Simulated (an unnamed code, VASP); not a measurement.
Rb: VASP beside the unnamed code

```
Rb
1.0
    -2.91562    2.91562    2.91562
     2.91562   -2.91562    2.91562
     2.91562    2.91562   -2.91562
Rb
1
Direct
  0.00000 0.00000 0.00000
```

Alike in both runs: task single point; functional PBE; k mesh 16 × 16 × 16; occupations gaussian, width 0.1 eV; no spin polarisation.

|  | VASP | unnamed code |
| --- | --- | --- |
| version | VASP 6.6.1 | unnamed code |
| potentials or method | VASP PAW PBE potentials, release 64 (Rb_sv) | scalar-relativistic, plane waves, PAW |
| plane-wave cutoff (eV) | 520 | 420 |
| valence electrons in the cell | 9 | 9 |

|  | VASP | unnamed code | unnamed code less VASP |
| --- | --- | --- | --- |
| gap on the k mesh at the Fermi level (eV) | none | none | - |
| pressure (GPa) | -0.2 | -0.2 | 0.00 |

A gap of «none» marks a metal or a gap that the smearing closes.

How long it took:

|  | VASP | unnamed code |
| --- | --- | --- |
| wall time | not given | 6.2 s |
| run on | 1 core | 1 thread |
| processor | Intel Xeon 8259CL | Arm Neoverse V2 |
| launch command | `mpirun -np 1 vasp_std > vasp.out` | `dft run input.yaml --threads 1 --pin off --max-ram 3072MiB --backend cpu --events-out ev --progress --plain --runs-dir out` |

Each time is that of a single run on a host shared with other jobs, which can slow it. A time includes anything else that the run computed. The unnamed code was a development build.
